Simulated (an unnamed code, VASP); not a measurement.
## AgI in VASP and in the unnamed code

```
CELL_PARAMETERS angstrom
-2.33478 2.32432 3.29075
2.33478 -2.32432 3.29075
2.33478 2.32432 -3.29075
ATOMIC_POSITIONS crystal
Ag 0.24938 0.74938 0.50000
I 0.00062 0.00062 0.00000
```

Change from the starting cell: uniaxial_x strain +0.5%.

Alike in both runs: task single point; functional r2SCAN; k mesh 8 × 8 × 8; no spin polarisation.

|  | VASP | unnamed code |
| --- | --- | --- |
| version | VASP 6.6.1 | unnamed code |
| potentials or method | VASP PAW PBE potentials, release 64 (Ag, I) | plane waves, PAW |
| plane-wave cutoff (eV) | 550 | 500 |
| occupations | gaussian, width 0.01 eV | fixed |
| valence electrons in the cell | 18 | 36 |

|  | VASP | unnamed code | unnamed code less VASP |
| --- | --- | --- | --- |
| gap on the k mesh at the Fermi level (eV) | 1.79 | 1.82 | +0.032 |
| pressure (GPa) | -0.2 | -0.1 | +0.11 |

VASP's potentials were made for PBE, not for r2SCAN. VASP's potentials hold 18 valence electrons a cell and the unnamed code's 36, so a difference there can come from the potentials and not from the codes.

Neither program's run includes spin-orbit coupling.

Time and hardware:

- unnamed code: 3.4 s of wall time on 4 threads of an AMD EPYC 9R45 (Zen 5), started by `dft run input.yaml --threads 4 --pin off --max-ram 4608MiB --backend cpu --events-out ev --progress --plain --runs-dir out`.

Each run was timed once on a shared host, so it is rough. A time includes anything else that the run computed. The unnamed code was a development build. These times show the scale of the cost.
